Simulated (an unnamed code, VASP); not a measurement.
# Two plane-wave programs on Mg4S

```
Mg S
1.0
     4.25655    0.00000    0.00000
     0.00000    4.25655    0.00000
     0.00000    0.00000    6.63357
Mg S
4 1
Direct
  0.00000 0.50000 0.72565
  0.50000 0.00000 0.72565
  0.00000 0.50000 0.27435
  0.50000 0.00000 0.27435
  0.00000 0.00000 0.00000
```

Alike in both runs: functional PBE; k mesh 4 × 4 × 4; occupations gaussian, width 0.2 eV; no spin polarisation.

The unnamed code relaxed the structure, and its values are those at the end. VASP's run is a single point on that final structure, the one shown.

|  | VASP | unnamed code |
| --- | --- | --- |
| version | VASP 6.6.1 | unnamed code |
| potentials or method | VASP PAW PBE potentials, release 64 (Mg, S) | scalar-relativistic, plane waves, PAW |
| plane-wave cutoff (eV) | 600 | 420 |
| valence electrons in the cell | 14 | 46 |

VASP gave:

| Property | Result |
| --- | --- |
| gap on the k mesh at the Fermi level (eV) | none |
| pressure (GPa) | -0.2 |
| rms of the force components (eV/Å) | 0.013 |

Question: Which values does the unnamed code return?

Answer: gap on the k mesh at the Fermi level (eV): none; pressure (GPa): -0.1; rms of the force components (eV/Å): 0.014.

A gap of «none» marks a metal or a gap that the smearing closes. VASP's potentials hold 14 valence electrons a cell and the unnamed code's 46, so a difference there can come from the potentials and not from the codes.

The k mesh is coarse, so the values compare programs but aren't converged.

Time and hardware:

- unnamed code: 83 s of wall time on 1 thread of an AMD EPYC (Zen 3), started by `dft run input.yaml --threads 1 --pin off --max-ram 2560MiB --backend cpu --events-out ev --progress --plain --runs-dir out`.

Each run was timed once on a shared host, so it is rough. The unnamed code's time covers its whole relaxation, of 15 steps. The unnamed code was a development build.
